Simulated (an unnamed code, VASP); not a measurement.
**Two plane-wave programs on Ta2N**

INCAR

```
ALGO = Normal
EDIFF = 1E-7
ENCUT = 520
GGA = CA
ISIF = 2
ISMEAR = 0
LASPH = True
LCHARG = False
LREAL = False
LWAVE = False
NBANDS = 20
NELM = 60
PREC = Accurate
SIGMA = 0.15
```

KPOINTS

```
k-points
0
Gamma
  18 18 10
```

File POSCAR:

```
Ta2N
1.0
    3.0332451079      0.0000000000      0.0000000000
   -1.5166225540      2.6268673193      0.0000000000
    0.0000000000      0.0000000000      4.6175090278
Ta N
2 1
Direct
    0.6666666667      0.3333333333      0.7466885012
    0.3333333333      0.6666666667      0.2533114988
    0.0000000000      0.0000000000      0.0000000000
```

Input for the unnamed code:

```yaml
crystal:
  lattice:
    - [3.0332451079, 0.0, 0.0]
    - [-1.516622554, 2.6268673193, 0.0]
    - [0.0, 0.0, 4.6175090278]
  atoms:
    - { symbol: Ta, position: [0.6666666667, 0.3333333333, 0.7466885012] }
    - { symbol: Ta, position: [0.3333333333, 0.6666666667, 0.2533114988] }
    - { symbol: "N", position: [0.0, 0.0, 0.0] }
basis:
  ecutwfc: 520.0
kpoints:
  mp_grid: { grid: [18, 18, 10] }
hamiltonian:
  xc: lda
  pseudopotentials: { kind: paw, paw: { folder: soft_1 } }
scf:
  occupations: { method: gaussian, width: 0.15 }
output:
  forces: true
  stress: true
  eigenvalues: true
  write_density: true
  write_potential: true
  elf: true
  volumetric_format: npy
```

Alike in both runs: task single point; functional LDA; k mesh 18 × 18 × 10; occupations gaussian, width 0.15 eV; no spin polarisation.

|  | VASP | unnamed code |
| --- | --- | --- |
| version | VASP 6.6.1 | unnamed code |
| potentials or method | VASP PAW LDA potentials, release 64 (Ta_pv, N), cutoff 520 eV | scalar-relativistic, plane waves, PAW |
| valence electrons in the cell | 27 | 31 |

VASP gave:

* gap on the k mesh at the Fermi level (eV): none
* pressure (GPa): 21.7
* traceless stress, the component that is largest in VASP (GPa): 4.78
* rms of the force components (eV/Å): 0.125

Q: What did the unnamed code give for the same quantities?

A: gap on the k mesh at the Fermi level (eV): none; pressure (GPa): 19.7; traceless stress, the component that is largest in VASP (GPa): 4.88; rms of the force components (eV/Å): 0.096.

LDA's correlation is that of Perdew and Zunger in VASP and of Perdew and Wang (1992) in the unnamed code. Atom by atom the forces differ by 0.028 eV/Å (rms over components). A gap of «none» marks a metal or a gap that the smearing closes. VASP's potentials hold 27 valence electrons a cell and the unnamed code's 31, so a difference there can come from the potentials and not from the codes.

Neither program's run includes spin-orbit coupling.

Time and hardware:

|  | unnamed code | VASP |
| --- | --- | --- |
| wall time | 18 s | not given |
| run on | 2 threads | 1 core |
| processor | Arm Neoverse N1 | Intel Xeon 6975P-C |
| launch command | `dft run input.yaml --threads 2 --pin off --max-ram 4096MiB --backend cpu --events-out ev --progress --plain --runs-dir out` | `mpirun -np 1 vasp_std > vasp.out` |

Each run was timed once on a host shared with other jobs, which can slow it. A run may also have computed things that aren't shown. The unnamed code was a development build.
